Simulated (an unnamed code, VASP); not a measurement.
One calculation of SiO2, two programs

```
Si O
1.0
     2.61499    0.00000    0.00000
    -1.30749    2.26464    0.00000
     0.00000    0.00000   32.00000
Si O
1 2
Direct
  0.00000 0.00000 0.50000
  0.33333 0.66667 0.53395
  0.33333 0.66667 0.46605
```

Alike in both runs: functional PBE; dispersion D3(BJ); k mesh 12 × 12 × 1; occupations gaussian, width 0.02 eV; no spin polarisation.

The unnamed code relaxed the structure, and its values are those at the end. VASP's run is a single point on that final structure, the one shown.

```csv
,VASP,unnamed code
version,VASP 6.6.1,unnamed code
potentials or method,"VASP PAW PBE potentials, release 64 (Si, O), cutoff 520 eV","scalar-relativistic, plane waves, PAW"
valence electrons in the cell,16,16
```

|  | VASP | unnamed code | unnamed code less VASP |
| --- | --- | --- | --- |
| gap on the k mesh at the Fermi level (eV) | 3.36 | 3.41 | +0.051 |
| least direct gap on the mesh (eV) | 4.00 | 4.04 | +0.032 |
| rms of the force components (eV/Å) | 0.021 | 0.000 | -0.0214 |

The unnamed code's warnings: xc potential rough in thin density.

How long it took:

- unnamed code: 11 s of wall time on 1 thread of an AMD EPYC 7R43 (Zen 3), started by `dft run input.yaml --threads 1 --pin off --max-ram 2560MiB --backend cpu --events-out ev --progress --plain --runs-dir out`.

Each time is that of a single run on a host shared with other jobs, which can slow it. The unnamed code's time covers its whole relaxation, of 2 steps. The unnamed code was a development build. These times show the scale of the cost.
